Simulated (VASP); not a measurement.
The system is TiTe.

```
CELL_PARAMETERS angstrom
3.63109 0.00000 0.00000
0.00000 3.63109 0.00000
0.00000 0.00000 3.63109
ATOMIC_POSITIONS crystal
Ti 0.00000 0.00000 0.00000
Te 0.50000 0.50000 0.50000
```

Base run:

| Item | Value |
| --- | --- |
| Program | VASP 6.6.1 |
| Functional | LDA |
| Potentials or basis | VASP PAW LDA potentials, release 64 (Ti_sv, Te) |
| Cutoff | 500 eV |
| k mesh | 7 × 7 × 7 |
| Occupations | fermi-dirac, width 0.05 eV |
| Spin | no spin polarisation |

Its results: band gap on the k mesh zero (bands 9 and 10 overlap by 1.74 eV); pressure -16.1 GPa.

Question: The run is repeated on the same cell with these changes: functional from LDA to PBEsol; potentials or basis from VASP PAW LDA potentials, release 64 (Ti_sv, Te) to VASP PAW PBE potentials, release 64 (Ti_sv, Te). What comes out?

Answer: Band gap on the k mesh zero (bands 9 and 10 overlap by 1.74 eV); pressure -14.2 GPa.

Caveats: the cell stands under tension; spin-orbit coupling is left out, which moves the levels of the heavy elements; the PAW data sets were made with another functional, which shifts forces and pressure a little (at least some runs).

Wall time of the runs with 2 atoms in the input: LDA single point, 9.2 s on one MPI rank of Intel Xeon 8481C; PBEsol single point, 18 s on one MPI rank of Intel Xeon (Emerald Rapids). Launch command: `mpirun -np 1 vasp_std > vasp.out`. This isn't a like-for-like benchmark. The hosts were shared, so the times are rough.
